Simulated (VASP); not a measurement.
## Rb2NbSb2: single point with PBE

The system is Rb2NbSb2.

```
CELL_PARAMETERS angstrom
-3.09352 3.09352 4.71860
3.09352 -3.09352 4.71860
3.09352 3.09352 -4.71860
ATOMIC_POSITIONS crystal
Rb 0.65099 0.65099 0.00000
Rb 0.34901 0.34901 0.00000
Nb 0.00000 0.00000 0.00000
Sb 0.25000 0.75000 0.50000
Sb 0.75000 0.25000 0.50000
```

```yaml
Program: VASP 6.6.1
Task: single point
Functional: PBE
Potentials_or_basis: VASP PAW PBE potentials, release 64 (Rb_sv, Nb_sv, Sb)
Cutoff: 590 eV
k_mesh: 10 × 10 × 10
Occupations: gaussian, width 0.1 eV
Spin: no spin polarisation
```

The pressure is 0.0 GPa. The largest force is 0.023 eV/Å and the band gap on the k mesh is zero (an odd number of electrons rules out a gap without spin polarisation).

Forces on the atoms (eV/Å):
```
Rb   0.000  0.000  0.023
Rb   0.000  0.000 -0.023
Nb   0.000  0.000  0.000
Sb   0.000  0.000  0.000
Sb   0.000  0.000  0.000
```

Stress tensor (GPa, compression positive):
```
0.01 0.00 0.00
0.00 0.01 0.00
0.00 0.00 0.09
```

Levels at points of the mesh, in eV from the Fermi level:
| k point | band 16 | band 17 | band 18 | band 19 | band 20 | band 21 | band 22 | band 23 | band 24 | band 25 |
| --- | --- | --- | --- | --- | --- | --- | --- | --- | --- | --- |
| (0.00, 0.00, 0.00) | -1.48 | -1.48 | -0.37 | -0.12 | -0.11 | 0.21 | 0.23 | 0.23 | 1.17 | 1.22 |
| (0.50, 0.00, 0.00) | -1.33 | -1.21 | -1.12 | -0.92 | -0.76 | -0.01 | 0.09 | 0.22 | 1.02 | 1.25 |
| (0.50, 0.50, 0.00) | -1.73 | -1.57 | -0.77 | -0.58 | -0.17 | -0.02 | 0.19 | 0.23 | 0.84 | 1.32 |
| (0.50, 0.50, 0.50) | -1.23 | -1.23 | -0.54 | -0.54 | -0.23 | 0.08 | 0.25 | 0.50 | 1.52 | 1.52 |

Wall time 12 min on 4 MPI ranks on Intel(R) Xeon(R) Platinum 8259CL CPU @ 2.50GHz (Skylake/Cascade Lake), with other jobs on the host, peak memory 1.4 GiB a rank.

Caveat: spin-orbit coupling is left out, which moves the levels of the heavy elements.
